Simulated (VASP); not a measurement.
# Ti6N in VASP: further runs

Runs on Ti6N. Level: PBE. Tasks: single point.

Program: VASP 6.6.1. These are calculated values, not measurements. Logs are shortened: lines on timing, memory, paths and dates and some standing lists are left out, and cuts for length are marked.

## (1) The cell of the first run

The cell holds a slab with vacuum, 7 atoms: a = 4.604 Å, b = 4.604 Å, c = 19.997 Å, α = 90.00°, β = 90.00°, γ = 120.00°.

## (2) Single point, PBE

Input file INCAR:

```
  ALGO = Normal
  DIPOL = 0.5 0.5 0.328
  EDIFF = 1E-6
  ENCUT = 520
  GGA = PE
  GGA_COMPAT = False
  IDIPOL = 3
  ISIF = 2
  ISMEAR = 0
  LASPH = True
  LCHARG = False
  LDIPOL = True
  LREAL = False
  LWAVE = False
  NBANDS = 48
  NELM = 120
  NELMDL = -8
  PREC = Accurate
  SIGMA = 0.1
```

Input file KPOINTS:

```
k-points
0
Gamma
  6 6 1
```

Input file POSCAR:

```
Ti6N
1.0
    4.6037402187      0.0000000000      0.0000000000
   -2.3018701094      3.9869559818      0.0000000000
    0.0000000000      0.0000000000     19.9968206855
Ti N
6 1
Direct
    0.6666666667      0.3333333333      0.2000317982
    0.3333333333      0.6666666667      0.2470259955
    0.0000000000      0.0000000000      0.2940201928
    0.6666666667      0.3333333333      0.3353091040
    0.3333333333      0.6666666667      0.3717707029
    0.0000000000      0.0000000000      0.4249085802
    0.6666666667      0.2222222222      0.4261115218
```

Potentials or basis: VASP PAW PBE potentials, release 64 (Ti_sv, N).

On the command line:

```
$ cat potpaw_PBE.64/Ti_sv/POTCAR potpaw_PBE.64/N/POTCAR > POTCAR
$ mpirun -np 1 vasp_std > vasp.out
```

OUTCAR:

```text
EDIFF = 1E-6
   ENCUT = 520
   GGA = PE
   ISIF = 2
   ISMEAR = 0
   LASPH = True
   LREAL = False
   NELM = 120
   NELMDL = -8
   PREC = Accurate

 ion  position               nearest neighbor table
   1  0.667  0.333  0.200-   4 2.71   2 2.82   2 2.82   2 2.82
   2  0.333  0.667  0.247-   5 2.49   1 2.82   1 2.82   3 2.82   3 2.82   3 2.82   1 2.82
   3  0.000  0.000  0.294-   6 2.62   4 2.78   4 2.78   4 2.78   2 2.82   2 2.82   2 2.82
   4  0.667  0.333  0.335-   7 1.89   1 2.71   5 2.76   5 2.76   5 2.76   3 2.78   3 2.78   3 2.78

   5  0.333  0.667  0.372-   2 2.49   4 2.76   4 2.76   4 2.76   6 2.86   6 2.86   6 2.86
   6  0.000  0.000  0.425-   7 2.23   3 2.62   5 2.86   5 2.86   5 2.86
   7  0.667  0.222  0.426-   4 1.89   6 2.23

  LATTYP: Found a hexagonal cell.
 ALAT       =     4.6037402187
 C/A-ratio  =     4.3436031869

  Lattice vectors:

 A1 = (   4.6037402187,   0.0000000000,   0.0000000000)
 A2 = (  -2.3018701094,   3.9869559818,   0.0000000000)
 A3 = (   0.0000000000,   0.0000000000,  19.9968206855)

Analysis of symmetry for initial positions (statically):
=====================================================================
 Subroutine PRICEL returns:
 Original cell was already a primitive cell.

 Routine SETGRP: Setting up the symmetry group for a
 hexagonal supercell.

 Subroutine GETGRP returns: Found  1 space group operations
 (whereof  1 operations were pure point group operations)
 out of a pool of 24 trial point group operations.

The static configuration has the point symmetry C_1 .

Analysis of symmetry for dynamics (positions and initial velocities):
=====================================================================
 Subroutine PRICEL returns:
 Original cell was already a primitive cell.

 Routine SETGRP: Setting up the symmetry group for a
 hexagonal supercell.

 Subroutine GETGRP returns: Found  1 space group operations
 (whereof  1 operations were pure point group operations)
 out of a pool of 24 trial point group operations.

The dynamic configuration has the point symmetry C_1 .

 Subroutine INISYM returns: Found  1 space group operations
 (whereof  1 operations are pure point group operations),
 and found     1 'primitive' translations

----------------------------------------------------------------------------------------

                                     Primitive cell

  volume of cell :     367.0398

  direct lattice vectors                    reciprocal lattice vectors
[... 104 lines left out ...]
   NUPDOWN=      -1.0000    fix difference up-down
   EMIN   =  10.00;   EMAX   =-10.00  energy-range for DOS
   EFERMI =   0.00;   METHOD = LEGACY
   ISMEAR =     0;   SIGMA  =   0.10  broadening in eV -4-tet -1-fermi 0-gaus
   EFERMI_NEDOS =   21; number of points for ismear=-14 and -15
   IALGO  =     38    algorithm
   IMIX   =      4    mixing-type and parameters
     AMIX     =   0.40;   BMIX     =  1.00
     AMIX_MAG =   1.60;   BMIX_MAG =  1.00
  volume/ion in A,a.u.               =      52.43       353.84
  Fermi-wavevector in a.u.,A,eV,Ry     =   0.972749  1.838229 12.874378  0.946240
  Thomas-Fermi vector in A             =   2.103072
   LORBIT       =      0    0 simple, 1 ext, 2 COOP (PROOUT), +10 PAW based schemes
   GGA     = PE    functional components
   LHFCALC =     F    Hartree Fock is set to
   AEXX    =    0.0000 exact exchange contribution
   IVDW    =     0    specifies the selected vdW correction
   LEPSILON=     F    determine dielectric tensor
   LRPA    =     F    only Hartree local field effects (RPA)
 non-spin polarized calculation
 Gauss-broadening in eV      SIGMA  =   0.10
  energy-cutoff  :      520.00
  volume of cell :      367.04
 maximum number of plane-waves:      9981
 NGX is ok and might be reduce to    36
   NGX = 17   NGY = 17   NGZ = 75

 dipolmoment           0.000000      0.000000      0.002869 electrons x Angstroem

 number of electron      76.9999979 magnetization

 dipolmoment           0.000000      0.000000     -0.013416 electrons x Angstroem

 Free energy of the ion-electron system (eV)
  ---------------------------------------------------
  ext. energy  EPLUGINS =         0.00000000
  ---------------------------------------------------
  free energy    TOTEN  =       -51.53512089 eV

  energy without entropy =      -51.45069942  energy(sigma->0) =      -51.49291016

 E-fermi :   0.2207     XC(G=0):  -4.4403

 val. band max:        0.2149729296   @ k =  -0.3333   0.1667   0.0000
 cond. band min:       0.2220800833   @ k =   0.1667   0.3333   0.0000
 fundamental gap:      0.0071071537
 Fermi energy:         0.2206903873

 k-point     1 :       0.0000    0.0000    0.0000
  band No.  band energies     occupation
      1     -56.9547      2.00000
      2     -56.8882      2.00000
      3     -56.2846      2.00000
      4     -56.1727      2.00000
      5     -56.0759      2.00000
      6     -55.9948      2.00000
[... 1009 lines left out ...]
     47       1.5556      0.00000
     48       1.8152      0.00000

------------------------ aborting loop because EDIFF is reached ----------------------------------------

 vacuum level on the upper side and lower side of the slab       (xc-potential included)        -0.164        -0.065

  FORCE on cell =-STRESS in cart. coord.  units (eV):
  Direction    XX          YY          ZZ          XY          YZ          ZX
  --------------------------------------------------------------------------------------
  -------------------------------------------------------------------------------------
  Total       -7.7382800     -5.7563759      1.0359980      0.0668422     -0.4704026     -0.1649383
  in kB      -33.7786135    -25.1273406      4.5222680      0.2917751     -2.0533697     -0.7199772
  external PRESSURE =     -18.1278954 kB  Pullay stress =       0.0000000 kB

 VOLUME and BASIS-vectors are now :
 -----------------------------------------------------------------------------
  energy-cutoff  :      520.00
  volume of cell :      367.04
      direct lattice vectors                 reciprocal lattice vectors
     4.603740219  0.000000000  0.000000000     0.217214689  0.125408959  0.000000000
    -2.301870109  3.986955982  0.000000000     0.000000000  0.250817918  0.000000000
     0.000000000  0.000000000 19.996820686     0.000000000  0.000000000  0.050007950

 POSITION                                       TOTAL-FORCE (eV/Angst)
 -----------------------------------------------------------------------------------
      2.30187      1.32899      4.00000        -0.017348     -0.045046      0.076560
     -0.00000      2.65797      4.93973        -0.060483      0.122754      0.175449
      0.00000      0.00000      5.87947         0.202688     -0.090714     -1.052729
      2.30187      1.32899      6.70512        -0.011490      0.044595      0.238524
     -0.00000      2.65797      7.43423        -0.023363      0.339587      0.258003
      0.00000      0.00000      8.49682        -1.215933      1.002502      0.264945
      2.55763      0.88599      8.52088         1.125928     -1.373677      0.039248
 -----------------------------------------------------------------------------------
    total drift:                                0.000001      0.000048     -0.000663

  FREE ENERGIE OF THE ION-ELECTRON SYSTEM (eV)
  ---------------------------------------------------
  free  energy   TOTEN  =       -51.5351208914 eV

  energy  without entropy=      -51.4506994244  energy(sigma->0) =      -51.49291016

 vacuum level on the upper side and lower side of the slab         3.367         3.464
```

It took 29 min on 1 thread of Intel Xeon 8259CL, shared host; peak memory 0.59 GiB.

Results:

| Property | Result |
| --- | --- |
| Free energy | -51.5351 eV |
| Largest force | 1.777 eV/Å |
| Band gap on the k mesh | zero (an odd number of electrons rules out a gap without spin polarisation) |

Forces in eV/Å, atoms in the order of the input:
```
Ti  -0.017 -0.045  0.077
Ti  -0.060  0.123  0.175
Ti   0.203 -0.091 -1.053
Ti  -0.011  0.045  0.239
Ti  -0.023  0.340  0.258
Ti  -1.216  1.003  0.265
N    1.126 -1.374  0.039
```

## (3) Single point, PBE

Input file INCAR:

```
SYSTEM = Ti6N
ALGO     = Normal         ! electronic algorithm
DIPOL    = 0.5 0.5 0.334
EDIFF    = 1E-6           ! SCF threshold, eV
ENCUT    = 520            ! plane-wave cutoff, eV
GGA      = PE             ! functional
GGA_COMPAT= .FALSE.      
IDIPOL   = 3            
ISIF     = 2              ! what is computed and relaxed
ISMEAR   = 0              ! smearing method
LASPH    = .TRUE.         ! aspherical terms in the spheres
LCHARG   = .TRUE.         ! write CHGCAR
LDIPOL   = .TRUE.       
LELF     = .TRUE.         ! ELF
LREAL    = .FALSE.        ! projectors in reciprocal space
LVACPOTAV= .TRUE.       
LVHAR    = .TRUE.       
LWAVE    = .FALSE.        ! write WAVECAR
NBANDS   = 48             ! bands
NELM     = 120            ! most SCF steps
NELMDL   = -8           
PREC     = Accurate       ! precision mode
SIGMA    = 0.1            ! smearing width, eV
```

Input file KPOINTS:

```
k-points
0
G
  6 6 1
  0 0 0
```

POSCAR: that of step 2 with these lines changed.

```diff
@@ -14,2 +14,2 @@
     0.0000000000      0.0000000000      0.4249085802
-    0.6666666667      0.2222222222      0.4261115218
+    0.2222222222      0.8888888889      0.4679598180
```

Potentials or basis: VASP PAW PBE potentials, release 64 (Ti_sv, N).

On the command line:

```
$ cat potpaw_PBE.64/Ti_sv/POTCAR potpaw_PBE.64/N/POTCAR > POTCAR
$ mpirun -np 1 vasp_std > vasp.out
```

OUTCAR:

```text
SYSTEM = Ti6N
   EDIFF = 1E-6
   ENCUT = 520
   GGA = PE
   ISIF = 2
   ISMEAR = 0
   LASPH = .TRUE.
   LREAL = .FALSE.
   NELM = 120
   NELMDL = -8
   PREC = Accurate

 ion  position               nearest neighbor table
   1  0.667  0.333  0.200-   4 2.71   2 2.82   2 2.82   2 2.82
   2  0.333  0.667  0.247-   5 2.49   1 2.82   1 2.82   3 2.82   3 2.82   3 2.82   1 2.82
   3  0.000  0.000  0.294-   6 2.62   4 2.78   4 2.78   4 2.78   2 2.82   2 2.82   2 2.82
   4  0.667  0.333  0.335-   1 2.71   5 2.76   5 2.76   5 2.76   3 2.78   3 2.78   3 2.78
   5  0.333  0.667  0.372-   2 2.49   4 2.76   4 2.76   4 2.76   6 2.86   6 2.86   6 2.86
   6  0.000  0.000  0.425-   7 1.60   3 2.62   5 2.86   5 2.86   5 2.86
   7  0.222  0.889  0.468-   6 1.60

  LATTYP: Found a hexagonal cell.
 ALAT       =     4.6037402187
 C/A-ratio  =     4.3436031869

  Lattice vectors:

 A1 = (   4.6037402187,   0.0000000000,   0.0000000000)
 A2 = (  -2.3018701094,   3.9869559818,   0.0000000000)
 A3 = (   0.0000000000,   0.0000000000,  19.9968206855)

Analysis of symmetry for initial positions (statically):
[... 189 lines left out ...]

 k-point     1 :       0.0000    0.0000    0.0000
  band No.  band energies     occupation
      1     -57.6589      2.00000
      2     -57.1464      2.00000
      3     -57.0115      2.00000
      4     -56.9933      2.00000
      5     -56.9369      2.00000
      6     -56.8735      2.00000
[... 1009 lines left out ...]
     47       0.8075      0.00000
     48       1.0140      0.00000

------------------------ aborting loop because EDIFF is reached ----------------------------------------

  FORCE on cell =-STRESS in cart. coord.  units (eV):
  Direction    XX          YY          ZZ          XY          YZ          ZX
  --------------------------------------------------------------------------------------
  -------------------------------------------------------------------------------------
  Total        2.5072600     -0.7057924      0.6457792     -1.1475392     -2.7832240      5.8426050
  in kB       10.9445208     -3.0808768      2.8189115     -5.0091599    -12.1491403     25.5037419
  external PRESSURE =       3.5608518 kB  Pullay stress =       0.0000000 kB

 VOLUME and BASIS-vectors are now :
 -----------------------------------------------------------------------------
  energy-cutoff  :      520.00
  volume of cell :      367.04
      direct lattice vectors                 reciprocal lattice vectors
     4.603740219  0.000000000  0.000000000     0.217214689  0.125408959  0.000000000
    -2.301870109  3.986955982  0.000000000     0.000000000  0.250817918  0.000000000
     0.000000000  0.000000000 19.996820686     0.000000000  0.000000000  0.050007950

 POSITION                                       TOTAL-FORCE (eV/Angst)
 -----------------------------------------------------------------------------------
      2.30187      1.32899      4.00000         0.044373     -0.035240      0.086595
     -0.00000      2.65797      4.93973        -0.061515      0.039704      0.568601
      0.00000      0.00000      5.87947        -0.003680     -0.009607     -1.136951
      2.30187      1.32899      6.70512        -0.117013      0.042428     -0.964217
     -0.00000      2.65797      7.43423        -1.166271      0.858975      1.623532
      0.00000      0.00000      8.49682        -3.769364      1.238446     -0.325476
     -1.02305      3.54396      9.35771         5.073471     -2.134706      0.147917
 -----------------------------------------------------------------------------------
    total drift:                                0.000035     -0.000005      0.000542

  FREE ENERGIE OF THE ION-ELECTRON SYSTEM (eV)
  ---------------------------------------------------
  free  energy   TOTEN  =       -50.3780554395 eV

  energy  without entropy=      -50.3133653880  energy(sigma->0) =      -50.34571041

 vacuum level on the upper side and lower side of the slab         4.868         2.778
```

stdout:

```text
POSCAR found type information on POSCAR TiN
 POSCAR found :  2 types and       7 ions
 scaLAPACK will be used
 LDA part: xc-table for (Slater+PW92), standard interpolation
 POSCAR, INCAR and KPOINTS ok, starting setup
 FFT: planning ... GRIDC
 FFT: planning ... GRID_SOFT
 FFT: planning ... GRID
 WAVECAR not read
 entering main loop
 -----------------------------------------------------------------------------
|                                                                             |
|           W    W    AA    RRRRR   N    N  II  N    N   GGGG   !!!           |
|           W    W   A  A   R    R  NN   N  II  NN   N  G    G  !!!           |
|           W    W  A    A  R    R  N N  N  II  N N  N  G       !!!           |
|           W WW W  AAAAAA  RRRRR   N  N N  II  N  N N  G  GGG   !            |
|           WW  WW  A    A  R   R   N   NN  II  N   NN  G    G                |
|           W    W  A    A  R    R  N    N  II  N    N   GGGG   !!!           |
|                                                                             |
|     Did not find any points to average over, which means that no vacuum     |
|     field-free region was found. Please increase the size of  your cell     |
|     in the dimension of the dipole correction to obtain accurate            |
|     workfunction values.                                                    |
|                                                                             |
 -----------------------------------------------------------------------------
```

Run time: 28 min. Hardware: 1 thread of Intel Xeon 8259CL, shared host; peak memory 0.59 GiB.

What came out:

| Property | Result |
| --- | --- |
| Free energy | -50.3781 eV |
| Largest force | 5.506 eV/Å |
| Band gap on the k mesh | zero (an odd number of electrons rules out a gap without spin polarisation) |

Forces on the atoms (eV/Å):
```
Ti   0.044 -0.035  0.087
Ti  -0.062  0.040  0.569
Ti  -0.004 -0.010 -1.137
Ti  -0.117  0.042 -0.964
Ti  -1.166  0.859  1.624
Ti  -3.769  1.238 -0.325
N    5.073 -2.135  0.148
```

Levels at points of the mesh, in eV from the Fermi level:
```csv
k point,band 36,band 37,band 38,band 39,band 40,band 41
"(0.00, 0.00, 0.00)",-0.54,-0.53,-0.34,-0.09,-0.09,0.08
"(0.50, 0.00, 0.00)",-0.44,-0.37,-0.26,-0.13,0.05,0.27
"(0.00, 0.50, 0.00)",-0.46,-0.34,-0.28,-0.11,0.04,0.33
"(0.50, 0.50, 0.00)",-0.59,-0.39,-0.21,-0.14,0.05,0.12
```

## (4) Single point, PBE

Input file INCAR:

```
PREC     = Accurate       # precision mode
ENCUT    = 520            # plane-wave cutoff, eV
EDIFF    = 1E-6           # SCF threshold, eV
ISMEAR   = 0              # smearing method
SIGMA    = 0.1            # smearing width, eV
LREAL    = F              # projectors in reciprocal space
LASPH    = T              # aspherical terms in the spheres
NELM     = 120            # most SCF steps
ALGO     = Normal         # electronic algorithm
ISIF     = 2              # what is computed and relaxed
LWAVE    = F              # write WAVECAR
LCHARG   = F              # write CHGCAR
LDIPOL   = T            
IDIPOL   = 3            
DIPOL    = 0.5 0.5 0.335
GGA      = PE             # functional
NBANDS   = 48             # bands
GGA_COMPAT= F            
NELMDL   = -8
```

Input file KPOINTS:

```
Automatic mesh
0
Gamma
  6 6 1
```

POSCAR: that of step 3 with these lines changed.

```diff
@@ -14,2 +14,2 @@
     0.0000000000      0.0000000000      0.4249085802
-    0.2222222222      0.8888888889      0.4679598180
+    0.8888888889      0.2222222222      0.4684604003
```

On the command line:

```
$ cat potpaw_PBE.64/Ti_sv/POTCAR potpaw_PBE.64/N/POTCAR > POTCAR
$ mpirun -np 1 vasp_std > vasp.out
```

Run time: 28 min. Hardware: 1 thread of Intel Xeon 8259CL, shared host; peak memory 0.59 GiB.

It converged, with:

```
Free energy            : -49.9522 eV
Largest force          : 4.125 eV/Å
Band gap on the k mesh : zero (an odd number of electrons rules out a gap without spin polarisation)
```

Forces in eV/Å, atoms in the order of the input:
```
Ti   0.060  0.011 -0.053
Ti  -0.111  0.034  0.744
Ti   0.083 -0.087 -1.202
Ti   0.165  0.004 -0.366
Ti   0.099 -0.520  0.687
Ti   2.672 -2.302  0.037
N   -2.968  2.861  0.152
```

Levels at points of the mesh, in eV from the Fermi level:
| k point | band 37 | band 38 | band 39 | band 40 | band 41 | band 42 |
| --- | --- | --- | --- | --- | --- | --- |
| (0.00, 0.00, 0.00) | -0.50 | -0.20 | -0.11 | -0.07 | 0.21 | 0.56 |
| (0.50, 0.00, 0.00) | -0.27 | -0.15 | -0.09 | 0.03 | 0.26 | 0.59 |
| (0.00, 0.50, 0.00) | -0.31 | -0.17 | -0.05 | 0.05 | 0.25 | 0.51 |
| (0.50, 0.50, 0.00) | -0.41 | -0.17 | -0.11 | -0.05 | 0.06 | 0.38 |

## (5) Summary

| cell | gap on the mesh (eV) | largest force (eV/Å) |
| --- | --- | --- |
| as given, atomic positions A | none | 1.78 |
| as given, atomic positions B | none | 5.51 |
| as given, atomic positions C | none | 4.12 |

Alike in all rows: task single point; level PBE; potentials or basis VASP PAW PBE potentials, release 64 (Ti_sv, N); no spin polarisation; k mesh 6 × 6 × 1; cutoff (eV) 520; smearing gaussian 0.1 eV.

Absolute energies hang on the potentials; compare differences alone.
